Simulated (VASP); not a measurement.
# Be3Se2S (I-4m2) in VASP: single point with PBE

Aim: the single point of Be3Se2S with PBE.

All numbers are computed with VASP 6.6.1; they aren't measurements. Logs are shortened: lines on timing, memory, paths and dates and some standing lists are left out, and cuts for length are marked.

## (1) The cell of the first run

It takes space group I-4m2 (No. 119, tetragonal). Conventional cell: a = 3.595 Å, b = 3.595 Å, c = 15.208 Å, α = 90.00°, β = 90.00°, γ = 90.00°. Be (site symmetry -4m2) has 4 Se at 2.22 Å within 2.9 Å. Within 2.8 Å of Be (site symmetry 2mm) lie 2 S at 2.15 Å and 2 Se at 2.23 Å. Within 2.9 Å of Se (site symmetry 2mm) lie 4 Be at 2.22 to 2.23 Å. Within 2.8 Å of S (site symmetry -4m2) lie 4 Be at 2.15 Å.

## (2) Single point, PBE

INCAR reads:

```
SYSTEM = Be3Se2S
PREC = Accurate ; ENCUT = 600
EDIFF = 1E-6 ; ISMEAR = 0
SIGMA = 0.1 ; LREAL = .False.
LASPH = .True. ; NELM = 120
ALGO = Normal ; ISIF = 2
LWAVE = .False. ; LCHARG = .True.
GGA = PE ; LELF = .True.
LVHAR = .True. ; NBANDS = 21
GGA_COMPAT = .False.
```

KPOINTS reads:

```
Automatic mesh
0
Gamma
  6 6 6
  0 0 0
```

POSCAR reads:

```
Be3Se2S
1.0
   -1.7973163449      1.7973163449      7.6042250473
    1.7973163449     -1.7973163449      7.6042250473
    1.7973163449      1.7973163449     -7.6042250473
Be Se S
3 2 1
Direct
    0.7500000000      0.2500000000      0.5000000000
    0.0772937045      0.5772937045      0.5000000000
    0.4227062955      0.9227062955      0.5000000000
    0.6637908796      0.6637908796      0.0000000000
    0.3362091204      0.3362091204      0.0000000000
    0.0000000000      0.0000000000      0.0000000000
```

Potentials or basis: VASP PAW PBE potentials, release 64 (Be, Se, S).

On the command line:

```console
> cat potpaw_PBE.64/Be/POTCAR potpaw_PBE.64/Se/POTCAR potpaw_PBE.64/S/POTCAR > POTCAR
> mpirun -np 1 vasp_std > vasp.out
```

OUTCAR:

```text
SYSTEM = Be3Se2S
   PREC = Accurate
   ENCUT = 600
   EDIFF = 1E-6
   ISMEAR = 0
   LREAL = .False.
   LASPH = .True.
   NELM = 120
   ISIF = 2
   GGA = PE

 ion  position               nearest neighbor table
   1  0.750  0.250  0.500-   5 2.22   4 2.22   5 2.22   4 2.22
   2  0.077  0.577  0.500-   6 2.15   6 2.15   4 2.23   4 2.23
   3  0.423  0.923  0.500-   6 2.15   6 2.15   5 2.23   5 2.23
   4  0.664  0.664  0.000-   1 2.22   1 2.22   2 2.23   2 2.23
   5  0.336  0.336  0.000-   1 2.22   1 2.22   3 2.23   3 2.23
   6  0.000  0.000  0.000-   2 2.15   3 2.15   2 2.15   3 2.15

  LATTYP: Found a body centered tetragonal cell.
 ALAT       =     3.5946326898
 C/A-ratio  =     4.2308773683

  Lattice vectors:

 A1 = (  -1.7973163449,   1.7973163449,   7.6042250473)
 A2 = (   1.7973163449,  -1.7973163449,   7.6042250473)
 A3 = (   1.7973163449,   1.7973163449,  -7.6042250473)

Analysis of symmetry for initial positions (statically):
=====================================================================
 Subroutine PRICEL returns:
 Original cell was already a primitive cell.

 Routine SETGRP: Setting up the symmetry group for a
 body centered tetragonal supercell.

 Subroutine GETGRP returns: Found  8 space group operations
 (whereof  8 operations were pure point group operations)
 out of a pool of 16 trial point group operations.

The static configuration has the point symmetry D_2d.

Analysis of symmetry for dynamics (positions and initial velocities):
=====================================================================
 Subroutine PRICEL returns:
 Original cell was already a primitive cell.

 Routine SETGRP: Setting up the symmetry group for a
 body centered tetragonal supercell.

 Subroutine GETGRP returns: Found  8 space group operations
 (whereof  8 operations were pure point group operations)
 out of a pool of 16 trial point group operations.

The dynamic configuration has the point symmetry D_2d.

 Subroutine INISYM returns: Found  8 space group operations
 (whereof  8 operations are pure point group operations),
 and found     1 'primitive' translations

----------------------------------------------------------------------------------------

                                     Primitive cell

  volume of cell :      98.2571

  direct lattice vectors                    reciprocal lattice vectors
    -1.797316345  1.797316345  7.604225047     0.000000000  0.278192540  0.065752920
     1.797316345 -1.797316345  7.604225047     0.278192540  0.000000000  0.065752920
     1.797316345  1.797316345 -7.604225047     0.278192540  0.278192540  0.000000000

  length of vectors
     8.017788389  8.017788389  8.017788389     0.285857545  0.285857545  0.393423664

  position of ions in fractional coordinates (direct lattice)
     0.750000000  0.250000000  0.500000000
     0.077293705  0.577293705  0.500000000
     0.422706295  0.922706295  0.500000000
     0.663790880  0.663790880  0.000000000
     0.336209120  0.336209120  0.000000000
     0.000000000  0.000000000  0.000000000

  ion indices of the primitive-cell ions
   primitive index   ion index
                 1           1
                 2           2
                 3           3
                 4           4
                 5           5
                 6           6

----------------------------------------------------------------------------------------

 KPOINTS: Automatic mesh

Automatic generation of k-mesh.
 Grid dimensions read from file:
 generate k-points for:    6    6    6

 Generating k-lattice:

  Cartesian coordinates                     Fractional coordinates (reciprocal lattice)
     0.000000000  0.046365423  0.010958820     0.166666667 -0.000000000  0.000000000
     0.046365423  0.000000000  0.010958820    -0.000000000  0.166666667  0.000000000
     0.046365423  0.046365423  0.000000000     0.000000000  0.000000000  0.166666667

  Length of vectors
     0.047642924  0.047642924  0.065570611

  Shift w.r.t. Gamma in fractional coordinates (k-lattice)
     0.000000000  0.000000000  0.000000000

 Subroutine IBZKPT returns following result:
 ===========================================

 Found     30 irreducible k-points:

 Following reciprocal coordinates:
            Coordinates               Weight
  0.000000  0.000000  0.000000      1.000000
  0.166667  0.000000  0.000000      8.000000
  0.333333  0.000000  0.000000      8.000000
  0.500000 -0.000000  0.000000      4.000000
  0.166667  0.166667  0.000000      8.000000
  0.333333  0.166667  0.000000     16.000000
[... 16 lines left out ...]
 -0.333333 -0.333333  0.166667      8.000000
 -0.166667 -0.333333  0.166667      8.000000
 [... further k-points ...]
   k-points           NKPTS =     30   k-points in BZ     NKDIM =     30   number of bands    NBANDS=     21
   number of dos      NEDOS =    301   number of ions     NIONS =      6
   total plane-waves  NPLWV = 262144
   dimension x,y,z NGX =    64 NGY =   64 NGZ =   64
   dimension x,y,z NGXF=   128 NGYF=  128 NGZF=  128
   ions per type =               3   2   1
   NGX,Y,Z   is equivalent  to a cutoff of  13.27, 13.27, 13.27 a.u.
   NGXF,Y,Z  is equivalent  to a cutoff of  26.54, 26.54, 26.54 a.u.
 SYSTEM =  Be3Se2S
   PREC   = accura    normal or accurate (medium, high low for compatibility)
   ISTART =      0    job   : 0-new  1-cont  2-samecut
   ICHARG =      2    charge: 1-file 2-atom 10-const
   ISPIN  =      1    spin polarized calculation?
   LNONCOLLINEAR =      F non collinear calculations
   LSORBIT =      F    spin-orbit coupling
   LASPH  =      T    aspherical Exc in radial PAW
   ENCUT  =  600.0 eV  44.10 Ry    6.64 a.u.  16.01 16.01 16.01*2*pi/ulx,y,z
   NELM   =    120;   NELMIN=  2; NELMDL= -5     # of ELM steps
   EDIFF  = 0.1E-05   stopping-criterion for ELM
   LREAL  =      F    real-space projection
   EDIFFG = 0.1E-04   stopping-criterion for IOM
   NSW    =      0    number of steps for IOM
   IBRION =     -1    ionic relax: 0-MD 1-quasi-New 2-CG
   NFREE  =      0    steps in history (QN), initial steepest desc. (CG)
   ISIF   =      2    stress and relaxation
   ISYM   =      2    0-nonsym 1-usesym 2-fastsym
   POTIM  = 0.5000    time-step for ionic-motion
   TEBEG  =    0.0;   TEEND  =   0.0 temperature during run
   PSTRESS=    0.0 pullay stress
   NELECT =      24.0000    total number of electrons
   NUPDOWN=      -1.0000    fix difference up-down
   EMIN   =  10.00;   EMAX   =-10.00  energy-range for DOS
   EFERMI =   0.00;   METHOD = LEGACY
   ISMEAR =     0;   SIGMA  =   0.10  broadening in eV -4-tet -1-fermi 0-gaus
   EFERMI_NEDOS =   21; number of points for ismear=-14 and -15
   IALGO  =     38    algorithm
   IMIX   =      4    mixing-type and parameters
     AMIX     =   0.40;   BMIX     =  1.00
     AMIX_MAG =   1.60;   BMIX_MAG =  1.00
  volume/ion in A,a.u.               =      16.38       110.51
  Fermi-wavevector in a.u.,A,eV,Ry     =   1.023349  1.933850 14.248618  1.047244
  Thomas-Fermi vector in A             =   2.157078
   LORBIT       =      0    0 simple, 1 ext, 2 COOP (PROOUT), +10 PAW based schemes
   GGA     = PE    functional components
   LHFCALC =     F    Hartree Fock is set to
   AEXX    =    0.0000 exact exchange contribution
   IVDW    =     0    specifies the selected vdW correction
   LEPSILON=     F    determine dielectric tensor
   LRPA    =     F    only Hartree local field effects (RPA)
 non-spin polarized calculation
 Gauss-broadening in eV      SIGMA  =   0.10
  energy-cutoff  :      600.00
  volume of cell :       98.26
 maximum number of plane-waves:      3304
   NGX = 31   NGY = 31   NGZ = 31

 number of electron      23.9999999 magnetization

 Free energy of the ion-electron system (eV)
  ---------------------------------------------------
  ext. energy  EPLUGINS =         0.00000000
  ---------------------------------------------------
  free energy    TOTEN  =       -27.64654342 eV

  energy without entropy =      -27.64654342  energy(sigma->0) =      -27.64654342

 E-fermi :   3.9737     XC(G=0):  -9.4530

 val. band max:        3.5040311880   @ k =   0.0000   0.0000   0.0000
 cond. band min:       6.2193531540   @ k =   0.5000   0.5000   0.5000
 fundamental gap:      2.7153219660
 Fermi energy:         3.9736881978

 k-point     1 :       0.0000    0.0000    0.0000
  band No.  band energies     occupation
      1     -10.2163      2.00000
      2      -8.9689      2.00000
      3      -8.9264      2.00000
      4      -0.4749      2.00000
      5      -0.4656      2.00000
      6       0.8797      2.00000
[... 13 lines left out ...]
     20       8.8194      0.00000
     21      13.0975      0.00000

 k-point     2 :       0.1667    0.0000    0.0000
  band No.  band energies     occupation
      1     -10.0216      2.00000
      2      -9.0078      2.00000
      3      -8.7251      2.00000
      4      -1.0407      2.00000
      5      -0.6986      2.00000
      6       0.6711      2.00000
[... 13 lines left out ...]
     20      10.1531      0.00000
     21      11.3945      0.00000

 k-point     3 :       0.3333    0.0000    0.0000
  band No.  band energies     occupation
      1      -9.5019      2.00000
      2      -8.9079      2.00000
      3      -8.5884      2.00000
      4      -1.7998      2.00000
      5      -1.5972      2.00000
      6      -0.0217      2.00000
[... 13 lines left out ...]
     20      11.0301      0.00000
     21      11.4376      0.00000
[... 457 lines left out ...]
 k-point    23 :      -0.3333   -0.3333    0.1667
  band No.  band energies     occupation
      1      -9.7070      2.00000
      2      -9.2950      2.00000
      3      -8.3886      2.00000
      4      -1.1399      2.00000
      5      -0.3058      2.00000
      6       0.0038      2.00000
[... 13 lines left out ...]
     20      10.7316      0.00000
     21      10.9436      0.00000

 k-point    24 :      -0.1667   -0.3333    0.1667
  band No.  band energies     occupation
      1      -9.9432      2.00000
      2      -9.2985      2.00000
      3      -8.4973      2.00000
      4      -1.2244      2.00000
      5      -0.3314      2.00000
      6       0.2957      2.00000
[... 13 lines left out ...]
     20      10.4540      0.00000
     21      10.9479      0.00000

 [... further k-points ...]
[... 5 lines left out ...]
  --------------------------------------------------------------------------------------
  -------------------------------------------------------------------------------------
  Total        0.0282742      0.0282742      0.0865518      0.0000000     -0.0000000      0.0000000
  in kB        0.4610386      0.4610386      1.4113108      0.0000000     -0.0000000      0.0000000
  external PRESSURE =       0.7777960 kB  Pullay stress =       0.0000000 kB

 VOLUME and BASIS-vectors are now :
 -----------------------------------------------------------------------------
  energy-cutoff  :      600.00
  volume of cell :       98.26
      direct lattice vectors                 reciprocal lattice vectors
    -1.797316345  1.797316345  7.604225047     0.000000000  0.278192540  0.065752920
     1.797316345 -1.797316345  7.604225047     0.278192540  0.000000000  0.065752920
     1.797316345  1.797316345 -7.604225047     0.278192540  0.278192540  0.000000000

 POSITION                                       TOTAL-FORCE (eV/Angst)
 -----------------------------------------------------------------------------------
      0.00000      1.79732      3.80211        -0.000000      0.000000     -0.000000
      1.79732      0.00000      1.17552         0.000000     -0.000000     -0.021049
      1.79732     -0.00000      6.42871         0.000000     -0.000000      0.021049
      0.00000      0.00000     10.09523        -0.000000      0.000000      0.017146
      0.00000      0.00000      5.11322        -0.000000      0.000000     -0.017146
      0.00000      0.00000      0.00000        -0.000000      0.000000     -0.000000
 -----------------------------------------------------------------------------------
    total drift:                                0.000000     -0.000000     -0.000000

  FREE ENERGIE OF THE ION-ELECTRON SYSTEM (eV)
  ---------------------------------------------------
  free  energy   TOTEN  =       -27.6465434182 eV

  energy  without entropy=      -27.6465434182  energy(sigma->0) =      -27.64654342
```

Run time: 4.2 min. Hardware: 1 thread of Intel Xeon (Emerald Rapids), shared host; peak memory 0.57 GiB.

What came out:

| Quantity | Value |
| --- | --- |
| Free energy | -27.6465 eV |
| Pressure | 0.1 GPa |
| Largest force | 0.021 eV/Å |
| Band gap on the k mesh | 2.72 eV (least direct gap 3.13 eV) |

Forces in eV/Å, atoms in the order of the input:
```
Be   0.000  0.000  0.000
Be   0.000  0.000 -0.021
Be   0.000  0.000  0.021
Se   0.000  0.000  0.017
Se   0.000  0.000 -0.017
S    0.000  0.000  0.000
```

Levels at points of the mesh, in eV from the valence-band top:
```tsv
k point	band 9	band 10	band 11	band 12	band 13	band 14	band 15	band 16
(0.00, 0.00, 0.00)	-1.89	-0.09	0.00	0.00	3.19	3.48	4.63	4.81
(0.50, 0.00, 0.00)	-1.87	-1.11	-0.84	-0.78	4.48	5.04	5.44	6.05
(0.50, 0.50, 0.00)	-3.29	-3.10	-2.64	-2.60	2.73	4.37	4.69	4.78
(0.50, 0.50, 0.50)	-1.17	-1.17	-0.70	-0.70	2.72	4.17	4.41	4.63
```

A k mesh can miss the band edges.
